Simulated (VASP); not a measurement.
Here is a VASP 6.6.1 calculation.

File INCAR:

```
SYSTEM = NiW7S16
ALGO = Normal ; EDIFF = 1E-5
EDIFFG = -0.03 ; ENCUT = 350
GGA = PS ; IBRION = 2
ISIF = 2 ; ISMEAR = 0
ISPIN = 2 ; ISYM = 0
KPAR = 4 ; LASPH = .TRUE.
LCHARG = .FALSE. ; LDAU = .TRUE.
LDAUJ = 0 0 0 ; LDAUL = 2 -1 -1
LDAUPRINT = 1 ; LDAUTYPE = 2
LDAUU = 5 0 0 ; LMAXMIX = 4
LORBIT = 11 ; LREAL = Auto
LWAVE = .FALSE. ; MAGMOM = 4 0 0 0 0 0 0 0 0 0 0 0 0 0 0 0 0 0 0 0 0 0 0 0
NELM = 120 ; NSW = 60
NUPDOWN = 4 ; PREC = Accurate
SIGMA = 0.03
```

File KPOINTS:

```
k-points
0
G
  3 3 2
  0 0 0
```

The input POSCAR:

```
NiW7S16
1.0
    6.3064000000      0.0000000000      0.0000000000
   -3.1532000000      5.4615026064      0.0000000000
    0.0000000000      0.0000000000     12.3230000000
Ni W S
1 7 16
Direct
    0.1741700000      0.3394660000      0.2501290000
    0.1660420000      0.8369630000      0.2478290000
    0.6687480000      0.3245940000      0.2507190000
    0.6639930000      0.8383010000      0.2492630000
    0.3429080000      0.1726730000      0.7493450000
    0.3296130000      0.6632780000      0.7473910000
    0.8327850000      0.1692110000      0.7500780000
    0.8234900000      0.6560310000      0.7507120000
    0.1701730000      0.3387730000      0.6243420000
    0.1713720000      0.8308990000      0.6216590000
    0.6564450000      0.3266510000      0.6215030000
    0.6655260000      0.8391850000      0.6201220000
    0.3357980000      0.1685910000      0.1260830000
    0.3442650000      0.6680620000      0.1214560000
    0.8291910000      0.1651010000      0.1242550000
    0.8425810000      0.6745210000      0.1181690000
    0.1664800000      0.3348340000      0.8749440000
    0.1553200000      0.8303200000      0.8794760000
    0.6598710000      0.3366280000      0.8777560000
    0.6686750000      0.8289550000      0.8779920000
    0.3298300000      0.1623870000      0.3793690000
    0.3319590000      0.6688190000      0.3757670000
    0.8357330000      0.1690500000      0.3746090000
    0.8323380000      0.6687840000      0.3777030000
```

Potentials or basis: VASP PAW PBE potentials, release 64 (Ni, W_sv, S).

The run is started by

```bash
$ cat potpaw_PBE.64/Ni/POTCAR potpaw_PBE.64/W_sv/POTCAR potpaw_PBE.64/S/POTCAR > POTCAR
$ mpirun -np 4 vasp_std > vasp.out
```

Question: Predict the energy gained by relaxing.

Answer: 21.7 meV/atom.

Stress tensor (GPa, compression positive):
```
 0.70 -0.02 -0.05
-0.02  0.78  0.01
-0.05  0.01  0.14
```

Caveat: the k points lie up to 0.38 Å⁻¹ apart; the cell differs from its parent crystal (atoms moved at random); the PAW data sets were made with another functional, which shifts forces and pressure a little; the total moment is fixed, so each spin has its own Fermi level. The state reached can hang on the start; a lower one may exist.

The PBEsol+U relaxation behind this (24 atoms in its input) took 34 min of wall time on 4 MPI ranks of Intel Xeon Platinum 8488C (Sapphire Rapids). The host was shared with other jobs, which can slow a run.
